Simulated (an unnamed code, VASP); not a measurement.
# CsK2: VASP beside the unnamed code

```
CELL_PARAMETERS angstrom
0.00000 4.25229 4.25229
4.25229 0.00000 4.25229
4.25229 4.25229 0.00000
ATOMIC_POSITIONS crystal
Cs 0.00000 0.00000 0.00000
K 0.25000 0.25000 0.25000
K 0.75000 0.75000 0.75000
```

Alike in both runs: task single point; functional PBE; k mesh 7 × 7 × 7; no spin polarisation.

```csv
,VASP,unnamed code
version,VASP 6.6.1,unnamed code
potentials or method,"VASP PAW PBE potentials, release 64 (Cs_sv, K_sv)",PAW plane waves
plane-wave cutoff (eV),500,420
occupations,"fermi-dirac, width 0.1 eV",fermi-dirac
valence electrons in the cell,27,27
```

|  | VASP | unnamed code | unnamed code less VASP |
| --- | --- | --- | --- |
| pressure (GPa) | 4.2 | 4.2 | 0.00 |

Neither program's run includes spin-orbit coupling.
